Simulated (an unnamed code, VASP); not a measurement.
# Al3Cu: VASP beside the unnamed code

```
Al Cu
1.0
     3.97803    0.00000    0.00000
     0.00000    3.97803    0.00000
     0.00000    0.00000    3.52334
Al Cu
3 1
Direct
  0.00000 0.50000 0.50000
  0.50000 0.00000 0.50000
  0.50000 0.50000 0.00000
  0.00000 0.00000 0.00000
```

Alike in both runs: task single point; functional LDA; k mesh 12 × 12 × 12; occupations gaussian, width 0.15 eV; no spin polarisation.

|  | VASP | unnamed code |
| --- | --- | --- |
| version | VASP 6.6.1 | unnamed code |
| potentials or method | VASP PAW LDA potentials, release 64 (Al, Cu), cutoff 520 eV | scalar-relativistic, plane waves, PAW |
| valence electrons in the cell | 20 | 28 |

```csv
,VASP,unnamed code,unnamed code less VASP
gap on the k mesh at the Fermi level (eV),none,none,-
pressure (GPa),3.7,3.3,-0.34
"traceless stress, the component that is largest in VASP (GPa)",7.00,6.99,-0.006
```

LDA's correlation is that of Perdew and Zunger in VASP and of Perdew and Wang (1992) in the unnamed code. A gap of «none» marks a metal or a gap that the smearing closes. VASP's potentials hold 20 valence electrons a cell and the unnamed code's 28, so a difference there can come from the potentials and not from the codes.

Time and hardware:

- unnamed code: 16 s of wall time on 2 threads of an Arm Neoverse N1, started by `dft run input.yaml --threads 2 --pin off --max-ram 4096MiB --backend cpu --events-out ev --progress --plain --runs-dir out`.

Each time is that of a single run on a host shared with other jobs, which can slow it. A time includes anything else that the run computed. The unnamed code was a development build.
